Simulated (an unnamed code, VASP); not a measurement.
One calculation of InGaP2, two programs

POSCAR

```
InGaP2
1.0
    4.0043304188      0.0000000000      0.0000000000
    0.0000000000      4.0043304188      0.0000000000
    0.0000000000      0.0000000000      5.7125961601
Ga P In
1 2 1
Direct
    0.0000000000      0.0000000000      0.0000000000
    0.0000000000      0.5000000000      0.2286480619
    0.5000000000      0.0000000000      0.7713519381
    0.5000000000      0.5000000000      0.5000000000
```

Contents of INCAR.step1:

```
PREC = Accurate
ENCUT = 400
EDIFF = 1E-5
ISMEAR = 0
SIGMA = 0.01
LREAL = False
LASPH = True
NELM = 120
ALGO = Normal
ISIF = 2
LWAVE = True
LCHARG = False
GGA = PE
NBANDS = 26
GGA_COMPAT = False
```

INCAR.step2

```
PREC = Accurate
ENCUT = 400
EDIFF = 1E-6
ISMEAR = 0
SIGMA = 0.01
LREAL = False
LASPH = True
NELM = 120
ALGO = Normal
ISIF = 2
LWAVE = False
LCHARG = False
GGA = PE
LHFCALC = True
AEXX = 0.25
PRECFOCK = Normal
ISTART = 1
NBANDS = 26
GGA_COMPAT = False
```

Contents of KPOINTS:

```
regular mesh
0
Gamma
  4 4 4
```

Input for the unnamed code:

```yaml
crystal:
  lattice:
    - [4.0043304188, 0.0, 0.0]
    - [0.0, 4.0043304188, 0.0]
    - [0.0, 0.0, 5.7125961601]
  atoms:
    - { symbol: Ga, position: [0.0, 0.0, 0.0] }
    - { symbol: P, position: [0.0, 0.5, 0.2286480619] }
    - { symbol: In, position: [0.5, 0.5, 0.5] }
    - { symbol: P, position: [0.5, 0.0, 0.7713519381] }
kpoints:
  mp_grid: { grid: [4, 4, 4] }
  band_path:
    path:
      - [0.0, 0.0, 0.0]
      - [0.0, 0.5, 0.0]
      - [0.5, 0.5, 0.0]
      - [0.0, 0.0, 0.5]
      - [0.0, 0.5, 0.5]
      - [0.5, 0.5, 0.5]
    npoints: 1
hamiltonian:
  xc: pbe0
scf:
  occupations: { method: fixed }
  n_extra_bands: 5
output:
  forces: true
  stress: true
  eigenvalues: true
```

Alike in both runs: task single point; functional PBE0; k mesh 4 × 4 × 4; no spin polarisation.

```csv
,VASP,unnamed code
version,VASP 6.6.1,unnamed code
potentials or method,"VASP PAW PBE potentials, release 64 (Ga_d, P, In_d)","plane waves, PAW"
plane-wave cutoff (eV),400,420
occupations,"gaussian, width 0.01 eV",fixed
valence electrons in the cell,36,36
```

```tsv
	VASP	unnamed code	unnamed code less VASP
gap on the k mesh at the Fermi level (eV)	2.44	2.42	-0.025
rms of the force components (eV/Å)	0.023	0.025	+0.0013
```

The unnamed code's warnings: stress exchange threshold loose, stress scf threshold loose.

Time and hardware:

- unnamed code: 85 s of wall time on 2 threads of an Arm Neoverse V1, started by `dft run input.yaml --threads 2 --pin off --max-ram 2211MiB --backend cpu --events-out ev --progress --plain --runs-dir out`.

Each run was timed once on a shared host, so it is rough. A run may also have computed things that aren't shown. The unnamed code was a development build.
